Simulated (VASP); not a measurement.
# H17C36 in VASP: further runs, part 2 of 2

VASP 6.6.1. Earlier steps stand in the parts before.

### 3 Single point, PBEsol, collinear spin

INCAR reads:

```
ALGO     = Normal         # electronic algorithm
EDIFF    = 1E-6           # SCF threshold, eV
ENCUT    = 520            # plane-wave cutoff, eV
GGA      = PS             # functional
ISIF     = 2              # what is computed and relaxed
ISMEAR   = 0              # smearing method
ISPIN    = 2              # spin polarisation
LASPH    = T              # aspherical terms in the spheres
LCHARG   = F              # write CHGCAR
LORBIT   = 11             # projections on sites
LREAL    = Auto         
LUSENCCL = F            
LWAVE    = F              # write WAVECAR
MAGMOM   = 0 0 0 0 0 0 0 0 0 0 0 0 0 0 0 0 0 0 0 0 0 0 0 0 0 0 0 0 0 0 0 0 0 0 0 0 0 0 0 0 0 0 0 0 0 0.3 0 0 0 0 0 0 0 # initial moments
NBANDS   = 116            # bands
NELM     = 150            # most SCF steps
PREC     = Accurate       # precision mode
SIGMA    = 0.02           # smearing width, eV
```

KPOINTS reads:

```
k-points
0
Gamma
  2 2 1
```

POSCAR reads:

```
H17C36
1.0
    7.5731140000      0.0000000000      0.0000000000
    3.7865570000      6.5585090000      0.0000000000
    0.0000000000      0.0000000000     17.7764260000
H C
17 36
Direct
    0.1111111721      0.1111110772      0.0562542774
    0.4444444614      0.1111110772      0.0562542774
    0.7777777507      0.1111110772      0.0562542774
    0.1111110586      0.4444444614      0.0562542774
    0.4444443479      0.4444444614      0.0562542774
    0.7777777693      0.4444444614      0.0562542774
    0.1111111535      0.7777776931      0.0562542774
    0.4444444428      0.7777776931      0.0562542774
    0.7777777321      0.7777776931      0.0562542774
    0.6739693046     -0.0040190537      0.3242340727
    0.0002271854      0.3319557845      0.3240013488
    0.3334153279      0.3331162616      0.3240265507
    0.6643743713      0.3328184805      0.3242987089
   -0.0053551066      0.6785543787      0.3240180563
    0.3326947864      0.6635665210      0.3246612114
    0.6666259153      0.6649916925      0.3239854288
    0.9765535569      0.8473683577      0.3775227934
    0.1111111721      0.1111110772      0.1181339826
    0.4444444614      0.1111110772      0.1181339826
    0.7777777507      0.1111110772      0.1181339826
    0.1111110586      0.4444444614      0.1181339826
    0.4444443479      0.4444444614      0.1181339826
    0.7777777693      0.4444444614      0.1181339826
    0.1111111535      0.7777776931      0.1181339826
    0.4444444428      0.7777776931      0.1181339826
    0.7777777321      0.7777776931      0.1181339826
   -0.1111110772      0.2222221545      0.1471209680
    0.2222222121      0.2222221545      0.1471209680
    0.5555556335      0.2222221545      0.1471209680
   -0.1111110586      0.5555555386      0.1471209680
    0.2222222307      0.5555555386      0.1471209680
    0.5555555200      0.5555555386      0.1471209680
   -0.1111111721      0.8888889228      0.1471209680
    0.2222221172      0.8888889228      0.1471209680
    0.5555555386      0.8888889228      0.1471209680
   -0.1112603788      0.2196500760      0.2360258468
    0.2220120150      0.2207946959      0.2349364265
    0.5552242565      0.2210888176      0.2341813253
   -0.1117304977      0.5542261206      0.2340040681
    0.2214310916      0.5547599310      0.2341309215
    0.5551100935      0.5546207225      0.2341373907
   -0.1116845111      0.8872143043      0.2350444909
    0.2211317881      0.8880771529      0.2373153636
    0.5543423901      0.8882863468      0.2348870352
   -0.0018735207     -0.0035139084      0.2568530367
    0.3326479081     -0.0003262937      0.2560030346
    0.6655574695     -0.0006772881      0.2617085684
   -0.0001442495      0.3320640408      0.2621756477
    0.3332573832      0.3323950611      0.2616100109
    0.6654159902      0.3324098511      0.2618857131
   -0.0011385848      0.6647555107      0.2605257660
    0.3334431839      0.6642915333      0.2622565413
    0.6660488125      0.6652537947      0.2616044417
```

Potentials or basis: VASP PAW PBE potentials, release 64 (H, C).

The run is started by

```sh
> cat potpaw_PBE.64/H/POTCAR potpaw_PBE.64/C/POTCAR > POTCAR
> mpirun -np 1 vasp_std > vasp.out
```

It took 9.3 min on 1 × NVIDIA H100 80GB with 1 thread of AMD EPYC 7R13 (Zen 3), shared host; peak memory 2.1 GiB.

Results (log left out):

- Free energy: -401.0208 eV
- Largest force: 1.579 eV/Å
- Band gap on the k mesh: 1.00 eV (least direct gap 1.15 eV)
- Net moment: 1.00 μB per cell
- Site moments: H +0.00, -0.00 (each value once); C -0.00, +0.00, +0.01, +0.03, -0.01, +0.02, +0.40 (each value once) μB
- Valence electrons inside the program's atomic spheres: H 0.68, 0.69, 0.67, 0.65, 0.40 (each value once); C 2.58, 2.53, 2.54, 2.55, 2.56, 2.52, 2.57, 2.48, 2.59, 2.60 (each value once)

Forces on the atoms (eV/Å):
```
H   -0.003 -0.017 -0.286
H   -0.015 -0.004 -0.335
H    0.002 -0.013 -0.291
H   -0.004 -0.012 -0.353
H   -0.010 -0.011 -0.348
H   -0.011 -0.048 -0.341
H    0.006  0.008 -0.282
H   -0.037  0.024 -0.316
H    0.016  0.006 -0.322
H   -0.061  0.022  0.016
H    0.028  0.059  0.326
H    0.004  0.000  0.038
H   -0.002  0.004  0.039
H    0.013 -0.011  0.074
H   -0.007  0.010  0.033
H    0.002 -0.004  0.057
H    0.709  0.800 -0.811
C    0.002  0.010  1.579
C    0.000 -0.008  1.398
C   -0.004  0.035  1.444
C   -0.005  0.044  1.321
C    0.003 -0.004  1.305
C   -0.006  0.088  1.421
C   -0.036 -0.048  1.512
C    0.087 -0.051  1.544
C   -0.074 -0.094  1.424
C   -0.090 -0.203 -1.009
C   -0.026  0.099 -1.151
C   -0.057 -0.021 -0.873
C   -0.121 -0.115 -1.007
C   -0.016 -0.101 -0.943
C   -0.077 -0.067 -0.872
C    0.005 -0.037 -1.414
C   -0.221 -0.030 -1.317
C    0.033 -0.092 -1.201
C    0.004  0.067  0.011
C    0.005  0.007 -0.003
C    0.012  0.028  0.012
C   -0.045 -0.004  0.010
C    0.014  0.003  0.034
C   -0.012 -0.008 -0.005
C   -0.013 -0.053 -0.022
C    0.004  0.005  0.030
C   -0.020 -0.024  0.010
C   -0.061 -0.212  0.288
C    0.001 -0.030 -0.011
C    0.095 -0.025  0.014
C   -0.039 -0.094 -0.228
C   -0.006 -0.002  0.005
C    0.003 -0.006 -0.009
C   -0.005  0.107 -0.178
C    0.029  0.007 -0.013
C    0.003  0.018 -0.003
```

Levels at points of the mesh, in eV from the valence-band top:
Spin up:
| k point | band 79 | band 80 | band 81 | band 82 | band 83 | band 84 |
| --- | --- | --- | --- | --- | --- | --- |
| (0.00, 0.00, 0.00) | -0.51 | -0.50 | -0.19 | 1.00 | 2.92 | 3.84 |
| (0.50, 0.00, 0.00) | -1.42 | -0.67 | 0.00 | 1.15 | 3.50 | 3.53 |
| (0.50, 0.50, 0.00) | -1.43 | -0.67 | -0.02 | 1.17 | 3.50 | 3.53 |
| (0.00, 0.50, 0.00) | -1.39 | -0.63 | -0.02 | 1.16 | 3.50 | 3.53 |
Spin down:
```tsv
k point	band 78	band 79	band 80	band 81	band 82	band 83
(0.00, 0.00, 0.00)	-0.67	-0.49	-0.48	1.02	1.31	2.95
(0.50, 0.00, 0.00)	-1.49	-1.41	-0.61	1.15	1.52	3.52
(0.50, 0.50, 0.00)	-1.48	-1.41	-0.62	1.14	1.54	3.53
(0.00, 0.50, 0.00)	-1.51	-1.38	-0.60	1.18	1.51	3.51
```

Caveat: the k points lie up to 0.48 Å⁻¹ apart; there is no dipole correction, which matters where the two faces differ; the PAW data sets were made with another functional, which shifts forces and pressure a little.

### 4 Single point, PBEsol, collinear spin

INCAR reads:

```
SYSTEM = H17C36
PREC     = Accurate       ! precision mode
ENCUT    = 520            ! plane-wave cutoff, eV
EDIFF    = 1E-6           ! SCF threshold, eV
ISMEAR   = 0              ! smearing method
SIGMA    = 0.02           ! smearing width, eV
LREAL    = Auto         
LASPH    = .TRUE.         ! aspherical terms in the spheres
NELM     = 150            ! most SCF steps
ALGO     = Normal         ! electronic algorithm
ISIF     = 2              ! what is computed and relaxed
LWAVE    = .FALSE.        ! write WAVECAR
LCHARG   = .FALSE.        ! write CHGCAR
ISPIN    = 2              ! spin polarisation
MAGMOM   = 0 0 0 0 0 0 0 0 0 0 0 0 0 0 0 0 0 0 0 0 0 0 0 0 0 0 0 0 0 0 0 0 0 0 0 0 0 0 0 0 0 0 0 0 0 0.3 0 0 0 0 0 0 0 ! initial moments
LORBIT   = 11             ! projections on sites
GGA      = PS             ! functional
NBANDS   = 116            ! bands
LUSENCCL = .FALSE.
```

KPOINTS reads:

```
regular mesh
0
G
  2 2 1
  0 0 0
```

POSCAR reads:

```
H17C36
1.0
    7.5731140000      0.0000000000      0.0000000000
    3.7865570000      6.5585090000      0.0000000000
    0.0000000000      0.0000000000     17.7764260000
H C
17 36
Direct
    0.1111111721      0.1111110772      0.0562542774
    0.4444444614      0.1111110772      0.0562542774
    0.7777777507      0.1111110772      0.0562542774
    0.1111110586      0.4444444614      0.0562542774
    0.4444443479      0.4444444614      0.0562542774
    0.7777777693      0.4444444614      0.0562542774
    0.1111111535      0.7777776931      0.0562542774
    0.4444444428      0.7777776931      0.0562542774
    0.7777777321      0.7777776931      0.0562542774
    0.6724562568      0.0037583237      0.3248629393
    0.0000592330      0.3324908146      0.3241832188
    0.3352110708      0.3322718624      0.3240116433
    0.6662445935      0.3317266165      0.3240071429
   -0.0014735412      0.6668729127      0.3241012563
    0.3348945150      0.6634062712      0.3243838778
    0.6674227635      0.6640009185      0.3241324212
    0.7412980833      1.0121596235      0.3952181389
    0.1111111721      0.1111110772      0.1181339826
    0.4444444614      0.1111110772      0.1181339826
    0.7777777507      0.1111110772      0.1181339826
    0.1111110586      0.4444444614      0.1181339826
    0.4444443479      0.4444444614      0.1181339826
    0.7777777693      0.4444444614      0.1181339826
    0.1111111535      0.7777776931      0.1181339826
    0.4444444428      0.7777776931      0.1181339826
    0.7777777321      0.7777776931      0.1181339826
   -0.1111110772      0.2222221545      0.1471209680
    0.2222222121      0.2222221545      0.1471209680
    0.5555556335      0.2222221545      0.1471209680
   -0.1111110586      0.5555555386      0.1471209680
    0.2222222307      0.5555555386      0.1471209680
    0.5555555200      0.5555555386      0.1471209680
   -0.1111111721      0.8888889228      0.1471209680
    0.2222221172      0.8888889228      0.1471209680
    0.5555555386      0.8888889228      0.1471209680
   -0.1109231408      0.2213730285      0.2349835113
    0.2225080544      0.2213760780      0.2348935045
    0.5557004447      0.2218039192      0.2339916921
   -0.1110871653      0.5552037818      0.2340619537
    0.2223368581      0.5551266302      0.2342188469
    0.5556418744      0.5550302668      0.2340961001
   -0.1109947971      0.8890351450      0.2354327017
    0.2219709471      0.8890212699      0.2362161550
    0.5548052524      0.8889037127      0.2352743459
   -0.0005977733     -0.0000256156      0.2552789295
    0.3330580822      0.0002546310      0.2557234508
    0.6665708430      0.0000335442      0.2607906111
    0.0000542736      0.3332666007      0.2618912823
    0.3340043034      0.3327202875      0.2615750770
    0.6663495227      0.3328430288      0.2615320425
    0.0007304129      0.6655319067      0.2616572083
    0.3339737675      0.6651368474      0.2620256738
    0.6666998970      0.6656909368      0.2617028305
```

The run is started by

```sh
> cat potpaw_PBE.64/H/POTCAR potpaw_PBE.64/C/POTCAR > POTCAR
> mpirun -np 1 vasp_std > vasp.out
```

Run time: 7.3 min. Hardware: 1 × NVIDIA H100 80GB with 1 thread of AMD EPYC 7R13 (Zen 3), shared host; peak memory 2.1 GiB.

Results (log left out):

* Free energy: -400.4008 eV
* Largest force: 1.627 eV/Å
* Band gap on the k mesh: 0.44 eV (least direct gap 0.56 eV)
* Net moment: 1.00 μB per cell
* Site moments: H +0.00, -0.00, +0.01 (each value once); C -0.00, +0.00, +0.01, +0.03, -0.01, +0.40 (each value once) μB
* Valence electrons inside the program's atomic spheres: H 0.68, 0.69, 0.64, 0.67, 0.41 (each value once); C 2.58, 2.54, 2.55, 2.53, 2.57, 2.56, 2.51, 2.52, 2.59 (each value once)

Forces in eV/Å, atoms in the order of the input:
```
H    0.002 -0.010 -0.273
H   -0.016 -0.001 -0.324
H    0.008 -0.008 -0.260
H    0.002 -0.006 -0.360
H   -0.010  0.004 -0.353
H    0.003 -0.025 -0.339
H   -0.009  0.021 -0.270
H   -0.034  0.022 -0.324
H    0.036  0.021 -0.306
H    0.131 -0.164  0.504
H   -0.006  0.040  0.065
H    0.012 -0.003  0.028
H    0.024 -0.050  0.025
H    0.020  0.049  0.044
H    0.003  0.013  0.023
H    0.019  0.028  0.025
H    0.465  0.090 -0.334
C    0.022  0.003  1.517
C    0.004 -0.016  1.403
C   -0.022  0.015  1.475
C   -0.005  0.054  1.313
C   -0.004  0.024  1.276
C    0.002  0.130  1.364
C    0.013 -0.071  1.517
C    0.104 -0.079  1.473
C   -0.125 -0.092  1.496
C   -0.019  0.000 -1.360
C    0.023  0.131 -1.170
C   -0.058  0.065 -1.015
C   -0.026 -0.060 -0.909
C    0.018 -0.070 -0.854
C   -0.030 -0.031 -0.889
C    0.029  0.187 -1.487
C   -0.137 -0.019 -1.622
C    0.036 -0.080 -1.242
C   -0.030 -0.017  0.349
C    0.004  0.023 -0.014
C    0.018 -0.094 -0.001
C   -0.021  0.069 -0.044
C    0.004  0.002 -0.072
C    0.027  0.011 -0.068
C    0.038  0.115  0.666
C   -0.030  0.055  0.477
C    0.074  0.002 -0.080
C   -0.261 -0.157 -0.495
C    0.094 -0.026 -0.055
C   -0.281 -0.022 -0.742
C    0.023 -0.098  0.012
C   -0.010  0.013  0.051
C   -0.035  0.073  0.022
C   -0.095  0.001  0.037
C   -0.006 -0.051  0.043
C    0.010 -0.011  0.056
```

Levels at points of the mesh, in eV from the valence-band top:
Spin up:
```tsv
k point	band 77	band 78	band 79	band 80	band 81	band 82	band 83	band 84	band 85	band 86
(0.00, 0.00, 0.00)	-2.16	-0.74	-0.73	-0.45	-0.32	0.44	2.73	3.80	4.63	4.70
(0.50, 0.00, 0.00)	-2.59	-1.75	-1.64	-0.51	0.00	0.56	3.32	3.33	4.18	4.50
(0.50, 0.50, 0.00)	-2.58	-1.72	-1.67	-0.50	-0.02	0.57	3.31	3.33	4.18	4.51
(0.00, 0.50, 0.00)	-2.54	-1.78	-1.61	-0.28	-0.22	0.59	3.30	3.34	4.02	4.53
```
Spin down:
| k point | band 76 | band 77 | band 78 | band 79 | band 80 | band 81 | band 82 | band 83 | band 84 | band 85 |
| --- | --- | --- | --- | --- | --- | --- | --- | --- | --- | --- |
| (0.00, 0.00, 0.00) | -2.14 | -2.14 | -0.72 | -0.71 | -0.28 | 0.44 | 1.11 | 2.77 | 3.84 | 4.65 |
| (0.50, 0.00, 0.00) | -2.58 | -2.57 | -1.72 | -1.62 | -0.23 | 0.61 | 1.29 | 3.34 | 3.35 | 4.22 |
| (0.50, 0.50, 0.00) | -2.58 | -2.56 | -1.70 | -1.64 | -0.24 | 0.62 | 1.29 | 3.34 | 3.35 | 4.23 |
| (0.00, 0.50, 0.00) | -2.74 | -2.53 | -1.74 | -1.60 | -0.19 | 0.58 | 1.31 | 3.31 | 3.38 | 4.03 |

Caveat: the k points lie up to 0.48 Å⁻¹ apart; there is no dipole correction, which matters where the two faces differ; the PAW data sets were made with another functional, which shifts forces and pressure a little.

### 5 Summary

| cell | gap on the mesh (eV) | moment (μB) | largest force (eV/Å) |
| --- | --- | --- | --- |
| as given, atomic positions A | 0.14 | 1.00 | 1.70 |
| as given, atomic positions B | 1.00 | 1.00 | 1.58 |
| as given, atomic positions C | 0.44 | 1.00 | 1.63 |

Alike in all rows: task single point; level PBEsol; potentials or basis VASP PAW PBE potentials, release 64 (H, C); spin collinear; k mesh 2 × 2 × 1; cutoff (eV) 520; smearing gaussian 0.02 eV.

Caveats: all runs use coarse meshes; there is no dipole correction, which matters where the two faces differ; the PAW data sets were made with another functional, which shifts forces and pressure a little.

Total energies depend on the potentials used, so only differences within one code and one set of settings carry meaning.
